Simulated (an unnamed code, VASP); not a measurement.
Sn4F in VASP and in the unnamed code

Contents of INCAR:

```
ALGO = Normal
EDIFF = 1E-6
ENCUT = 520
GGA = PE
ISIF = 2
ISMEAR = 0
LASPH = T
LCHARG = F
LREAL = F
LWAVE = F
NBANDS = 40
NELM = 60
PREC = Accurate
SIGMA = 0.1
```

KPOINTS

```
k-points
0
Gamma
  4 4 4
```

File POSCAR:

```
Sn4F
1.0
   -3.1487879300      3.1487879300      3.1487879300
    3.1487879300     -3.1487879300      3.1487879300
    3.1487879300      3.1487879300     -3.1487879300
Sn F
4 1
Direct
    0.0000000000      0.0000000000      0.5000000000
    0.5000000000      0.0000000000      0.0000000000
    0.0000000000      0.5000000000      0.0000000000
    0.5000000000      0.5000000000      0.5000000000
    0.0000000000      0.0000000000      0.0000000000
```

Input for the unnamed code:

```yaml
crystal:
  lattice:
    - [-3.14878793, 3.14878793, 3.14878793]
    - [3.14878793, -3.14878793, 3.14878793]
    - [3.14878793, 3.14878793, -3.14878793]
  atoms:
    - { symbol: Sn, position: [0.0, 0.0, 0.5] }
    - { symbol: Sn, position: [0.5, 0.0, 0.0] }
    - { symbol: Sn, position: [0.0, 0.5, 0.0] }
    - { symbol: Sn, position: [0.5, 0.5, 0.5] }
    - { symbol: F, position: [0.0, 0.0, 0.0] }
basis:
  ecutwfc: 420
kpoints:
  mp_grid: { grid: [4, 4, 4] }
hamiltonian:
  xc: pbe
scf:
  occupations: { method: gaussian, width: 0.1 }
  lower_state_search: "off"
output:
  forces: true
  stress: true
  eigenvalues: true
```

Change from the starting cell: species swapped into the Hg4Pt type (Im-3m, No. 229).

Alike in both runs: task single point; functional PBE; k mesh 4 × 4 × 4; occupations gaussian, width 0.1 eV; no spin polarisation.

|  | VASP | unnamed code |
| --- | --- | --- |
| version | VASP 6.6.1 | unnamed code |
| potentials or method | VASP PAW PBE potentials, release 64 (Sn_d, F) | scalar-relativistic, plane waves, PAW |
| plane-wave cutoff (eV) | 520 | 420 |
| valence electrons in the cell | 63 | 63 |

```tsv
	VASP	unnamed code	unnamed code less VASP
gap on the k mesh at the Fermi level (eV)	none	none	-
pressure (GPa)	1.9	1.9	+0.06
```

A gap of «none» marks a metal or a gap that the smearing closes. With one functional, cell and mesh, what is left measures potentials, basis and numerics.

Cost of the runs:

- unnamed code: 2.6 s of wall time on 1 thread of an Intel Xeon at 2.7 GHz, started by `dft run input.yaml --threads 1 --pin off --max-ram 2560MiB --backend cpu --events-out ev --progress --plain --runs-dir out`.

Each run was timed once on a shared host, so it is rough. A run may also have computed things that aren't shown. The unnamed code was a development build. These times show the scale of the cost.
